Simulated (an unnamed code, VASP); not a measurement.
One calculation of LuCrB2O6, two programs

```
Lu Cr B O
1.0
     2.38667    1.37795    5.15263
    -2.38667    1.37795    5.15263
     0.00000   -2.75589    5.15263
Lu Cr B O
1 1 2 6
Direct
  0.50000 0.50000 0.50000
  0.00000 0.00000 0.00000
  0.74084 0.74084 0.74084
  0.25916 0.25916 0.25916
  0.76876 0.02075 0.44207
  0.02075 0.44207 0.76876
  0.44207 0.76876 0.02075
  0.97925 0.55793 0.23124
  0.55793 0.23124 0.97925
  0.23124 0.97925 0.55793
```

Alike in both runs: task single point; functional PBE; k mesh 6 × 6 × 6; occupations gaussian, width 0.05 eV; no spin polarisation.

|  | VASP | unnamed code |
| --- | --- | --- |
| version | VASP 6.6.1 | unnamed code |
| potentials or method | VASP PAW PBE potentials, release 64 (Lu, Cr_sv, B, O) | scalar-relativistic, plane waves, PAW |
| plane-wave cutoff (eV) | 700 | 420 |
| valence electrons in the cell | 81 | 81 |

```csv
,VASP,unnamed code,unnamed code less VASP
gap on the k mesh at the Fermi level (eV),none,none,-
pressure (GPa),-1.1,-1.2,-0.14
"traceless stress, the component that is largest in VASP (GPa)",-0.95,-0.68,+0.273
rms of the force components (eV/Å),0.125,0.091,-0.0341
```

Atom by atom the forces differ by 0.035 eV/Å (rms over components). A gap of «none» marks a metal or a gap that the smearing closes. The functional is the same, so the differences come from potentials, cutoffs and numerics.

Neither program's run includes spin-orbit coupling.

Cost of the runs:

|  | VASP | unnamed code |
| --- | --- | --- |
| wall time | not given | 10 s |
| run on | 1 core | 4 threads |
| processor | Intel Xeon 6975P-C (Granite Rapids) | Intel Xeon at 2.5 GHz (Skylake/Cascade Lake) |
| launch command | `mpirun -np 1 vasp_std > vasp.out` | `dft run input.yaml --threads 4 --pin off --max-ram 10240MiB --backend cpu --events-out ev --progress --plain --runs-dir out` |

Each run was timed once on a shared host, so it is rough. A time includes anything else that the run computed. The unnamed code was a development build. These times show the scale of the cost.
